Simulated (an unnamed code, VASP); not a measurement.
## Two plane-wave programs on SnSe

```xyz
2
Lattice="0.0000 3.0100 3.0100 3.0100 0.0000 3.0100 3.0100 3.0100 0.0000" Properties=species:S:1:pos:R:3 pbc="T T T"
Sn    0.0000    0.0000    0.0000
Se    3.0100    3.0100    3.0100
```

Alike in both runs: task single point; functional PBE-based screened hybrid with a share of 0.25 of exact exchange and HFSCREEN = 0.15; k mesh 4 × 4 × 4; occupations fermi-dirac, width 0.05 eV; no spin polarisation.

```csv
,VASP,unnamed code
version,VASP 6.6.1,unnamed code
potentials or method,"VASP PAW PBE potentials, release 64 (Sn_d, Se)",unnamed-code PAW
plane-wave cutoff (eV),520,420
valence electrons in the cell,20,30
```

|  | VASP | unnamed code | unnamed code less VASP |
| --- | --- | --- | --- |
| gap on the k mesh at the Fermi level (eV) | 0.52 | 0.51 | -0.005 |
| least direct gap on the mesh (eV) | 0.52 | 0.51 | -0.005 |
| pressure (GPa) | -2.0 | -1.9 | +0.10 |

VASP's potentials were made for PBE, not for PBE-based screened hybrid. VASP's potentials hold 20 valence electrons a cell and the unnamed code's 30, so a difference there can come from the potentials and not from the codes.

The k mesh is coarse, so the values compare programs but aren't converged.

Cost of the runs:

|  | VASP | unnamed code |
| --- | --- | --- |
| wall time | not given | 9 s |
| run on | 1 core | 2 threads |
| processor | Intel Xeon 6975P-C (Granite Rapids) | Intel Xeon 6975P-C (Granite Rapids) |
| launch command | `mpirun -np 1 vasp_std > vasp.out` | `dft run input.yaml --threads 2 --pin off --max-ram 5632MiB --backend cpu --events-out ev --progress --plain --runs-dir out` |

Each time is that of a single run on a host shared with other jobs, which can slow it. A time includes anything else that the run computed. The unnamed code was a development build.
